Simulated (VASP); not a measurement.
Write the native input for VASP 6.6.1 that does the following.

```yaml
Task: single point
Functional: LDA
Potentials_or_basis: VASP PAW LDA potentials, release 64 (Br)
Cutoff: 500 eV
k_mesh: 12 × 12 × 12
Occupations: fermi-dirac, width 0.1 eV
Spin: no spin polarisation
Dipole_correction: no
Further_INCAR_settings: ALGO = Normal; EDIFF = 1e-06; NBANDS = 10; ISYM = 0
```

The structure of Br lies in POSCAR:

```
Br
1.0
    2.2534725681      0.0000000000      0.0000000000
    0.0000000000      2.2534725681      0.0000000000
    0.0000000000      0.0000000000      2.2534725681
Br
1
Direct
    0.0000000000      0.0000000000      0.0000000000
```

These files were run (other wordings do the same):

INCAR

```
SYSTEM = Br
  ALGO = Normal
  EDIFF = 1E-6
  ENCUT = 500
  GGA = CA
  GGA_COMPAT = .FALSE.
  ISIF = 2
  ISMEAR = -1
  ISYM = 0
  LASPH = .TRUE.
  LCHARG = .TRUE.
  LELF = .TRUE.
  LREAL = .FALSE.
  LVHAR = .TRUE.
  LWAVE = .FALSE.
  NBANDS = 10
  NELM = 120
  PREC = Accurate
  SIGMA = 0.1
```

KPOINTS

```
k-points
0
G
  12 12 12
  0 0 0
```

Potentials or basis: VASP PAW LDA potentials, release 64 (Br).

Run with:

```bash
$ cat potpaw_LDA.64/Br/POTCAR > POTCAR
$ mpirun -np 1 vasp_std > vasp.out
```

Results of the run:

```
Pressure               : 229.9 GPa
Band gap on the k mesh : zero (an odd number of electrons rules out a gap without spin polarisation)
```

Caveat: the cell stands under pressure; an odd number of electrons without spin polarisation forces a metal; a magnetic or distorted state may lie lower.

It took 24 s on 1 thread of Intel Xeon 8481C, on a shared host, peak memory 0.18 GiB.
